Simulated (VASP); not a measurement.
A run of VASP 6.6.1 is set up as follows.

POSCAR

```
SrCl2
1.0
    0.0000000000      3.4976509413      3.4976509413
    3.4976509413      0.0000000000      3.4976509413
    3.4976509413      3.4976509413      0.0000000000
Sr Cl
1 2
Direct
    0.0000000000      0.0000000000      0.0000000000
    0.2500000000      0.2500000000      0.2500000000
    0.7500000000      0.7500000000      0.7500000000
```

File INCAR.step1:

```
SYSTEM = SrCl2
PREC = Accurate ; ENCUT = 550
ISMEAR = 0 ; SIGMA = 0.01
LREAL = .FALSE. ; LASPH = .TRUE.
NELM = 120 ; NBANDS = 19
GGA = PE ; ALGO = Normal
EDIFF = 1E-5 ; LWAVE = .TRUE.
LCHARG = .FALSE. ; GGA_COMPAT = .FALSE.
```

File INCAR.step2:

```
SYSTEM = SrCl2
PREC = Accurate ; ENCUT = 550
EDIFF = 1E-6 ; ISMEAR = 0
SIGMA = 0.01 ; LREAL = .FALSE.
LASPH = .TRUE. ; NELM = 120
ALGO = Normal ; ISIF = 2
LWAVE = .FALSE. ; LCHARG = .FALSE.
METAGGA = R2SCAN ; LMIXTAU = .TRUE.
NBANDS = 19 ; ISTART = 1
GGA_COMPAT = .FALSE.
```

File KPOINTS:

```
regular mesh
0
G
  2 2 2
  0 0 0
```

Potentials or basis: VASP PAW PBE potentials, release 64 (Sr_sv, Cl).

Command:

```console
$ cat potpaw_PBE.64/Sr_sv/POTCAR potpaw_PBE.64/Cl/POTCAR > POTCAR
$ cp INCAR.step1 INCAR
$ mpirun -np 1 vasp_std > vasp.out
$ cp INCAR.step2 INCAR
$ mpirun -np 1 vasp_std > vasp.out
```

Question: What does it give for the pressure?

Answer: 0.3 GPa.

Question: Predict the band gap on the k mesh.

Answer: 5.93 eV, indirect (least direct gap 5.98 eV).

Caveat: the k points lie up to 0.78 Å⁻¹ apart; the PAW data sets were made with another functional, which shifts forces and pressure a little. A k mesh can miss the band edges.

The r2SCAN single point behind this (3 atoms in its input) needed 1.7 min on one MPI rank of Intel Xeon 8259CL. The host was shared with other jobs, which can slow a run.
